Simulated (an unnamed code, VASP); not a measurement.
## B in VASP and in the unnamed code

File INCAR:

```
ALGO = Normal
EDIFF = 1E-8
ENCUT = 420
GGA = PE
GGA_COMPAT = False
ISIF = 2
ISMEAR = 0
LASPH = True
LCHARG = False
LEFG = True
LREAL = False
LWAVE = False
NBANDS = 54
NELM = 120
PREC = Accurate
SIGMA = 0.01
```

File KPOINTS:

```
k-points
0
Gamma
  6 6 3
```

Contents of POSCAR:

```
B
1.0
    2.4589507939      1.4196759028      4.1935000000
   -2.4589507939      1.4196759028      4.1935000000
    0.0000000000     -5.6787036111      8.3870000000
B
24
Direct
    0.0100635734      0.6543546593      0.0050317867
    0.0100635734      0.6543546593      0.5050317867
    0.0100635734      0.0100635734      0.3271773296
    0.0100635734      0.0100635734      0.8271773296
    0.6543546593      0.0100635734      0.0050317867
    0.6543546593      0.0100635734      0.5050317867
    0.9899364266      0.3456453407      0.4949682133
    0.9899364266      0.3456453407      0.9949682133
    0.3456453407      0.9899364266      0.4949682133
    0.3456453407      0.9899364266      0.9949682133
    0.9899364266      0.9899364266      0.1728226704
    0.9899364266      0.9899364266      0.6728226704
    0.2206205359      0.6312326172      0.1103102679
    0.2206205359      0.6312326172      0.6103102679
    0.2206205359      0.2206205359      0.3156163086
    0.2206205359      0.2206205359      0.8156163086
    0.6312326172      0.2206205359      0.1103102679
    0.6312326172      0.2206205359      0.6103102679
    0.7793794641      0.3687673828      0.3896897321
    0.7793794641      0.3687673828      0.8896897321
    0.3687673828      0.7793794641      0.3896897321
    0.3687673828      0.7793794641      0.8896897321
    0.7793794641      0.7793794641      0.1843836914
    0.7793794641      0.7793794641      0.6843836914
```

Input for the unnamed code:

```yaml
crystal:
  lattice:
    - [2.4589507939, 1.4196759028, 4.1935]
    - [-2.4589507939, 1.4196759028, 4.1935]
    - [0.0, -5.6787036111, 8.387]
  atoms:
    - { symbol: B, position: [0.0100635734, 0.6543546593, 0.0050317867] }
    - { symbol: B, position: [0.0100635734, 0.6543546593, 0.5050317867] }
    - { symbol: B, position: [0.0100635734, 0.0100635734, 0.3271773296] }
    - { symbol: B, position: [0.0100635734, 0.0100635734, 0.8271773296] }
    - { symbol: B, position: [0.6543546593, 0.0100635734, 0.0050317867] }
    - { symbol: B, position: [0.6543546593, 0.0100635734, 0.5050317867] }
    - { symbol: B, position: [0.9899364266, 0.3456453407, 0.4949682133] }
    - { symbol: B, position: [0.9899364266, 0.3456453407, 0.9949682133] }
    - { symbol: B, position: [0.3456453407, 0.9899364266, 0.4949682133] }
    - { symbol: B, position: [0.3456453407, 0.9899364266, 0.9949682133] }
    - { symbol: B, position: [0.9899364266, 0.9899364266, 0.1728226704] }
    - { symbol: B, position: [0.9899364266, 0.9899364266, 0.6728226704] }
    - { symbol: B, position: [0.2206205359, 0.6312326172, 0.1103102679] }
    - { symbol: B, position: [0.2206205359, 0.6312326172, 0.6103102679] }
    - { symbol: B, position: [0.2206205359, 0.2206205359, 0.3156163086] }
    - { symbol: B, position: [0.2206205359, 0.2206205359, 0.8156163086] }
    - { symbol: B, position: [0.6312326172, 0.2206205359, 0.1103102679] }
    - { symbol: B, position: [0.6312326172, 0.2206205359, 0.6103102679] }
    - { symbol: B, position: [0.7793794641, 0.3687673828, 0.3896897321] }
    - { symbol: B, position: [0.7793794641, 0.3687673828, 0.8896897321] }
    - { symbol: B, position: [0.3687673828, 0.7793794641, 0.3896897321] }
    - { symbol: B, position: [0.3687673828, 0.7793794641, 0.8896897321] }
    - { symbol: B, position: [0.7793794641, 0.7793794641, 0.1843836914] }
    - { symbol: B, position: [0.7793794641, 0.7793794641, 0.6843836914] }
kpoints:
  mp_grid: { grid: [6, 6, 3] }
scf:
  occupations: { method: fixed }
hamiltonian:
  xc: pbe
  pseudopotentials: { kind: paw }
output:
  forces: true
  efg: { quadrupole_moments_barn: { B: 0.04059 }, contact_densities: true }
  core_levels: { shells: { B: "1s" }, counted_from: valence_top }
```

Alike in both runs: task electric field gradients; functional PBE; k mesh 6 × 6 × 3; no spin polarisation.

|  | VASP | unnamed code |
| --- | --- | --- |
| version | VASP 6.6.1 | unnamed code |
| potentials or method | VASP PAW PBE potentials, release 64 (B) | plane-wave PAW, scalar-relativistic |
| plane-wave cutoff (eV) | 420 | 420 |
| occupations | gaussian, width 0.01 eV | fixed |
| valence electrons in the cell | 72 | 72 |

The unnamed code gave:

- gap on the k mesh at the Fermi level (eV): 1.51
- rms of the force components (eV/Å): 0.001
- size of Vzz on the site where it differs most (V/Å²): 14.4

Problem. What did VASP give for the same quantities?

Solution. gap on the k mesh at the Fermi level (eV): 1.51; rms of the force components (eV/Å): 0.009; size of Vzz on the site where it differs most (V/Å²): 16.7.

Atom by atom the forces differ by 0.009 eV/Å (rms over components).

How long it took:

|  | VASP | unnamed code |
| --- | --- | --- |
| wall time | not given | 8.7 min |
| run on | 1 core | 1 thread |
| processor | virtual AMD Turin | Intel Xeon Platinum 8488C (Sapphire Rapids) |
| launch command | `mpirun -np 1 vasp_std > vasp.out` | `dft run input.yaml --threads 1 --pin off --max-ram 2560MiB --backend cpu --events-out ev --progress --plain --runs-dir out` |

Each run was timed once on a shared host, so it is rough. A run may also have computed things that aren't shown. The unnamed code was a development build. These times show the scale of the cost.
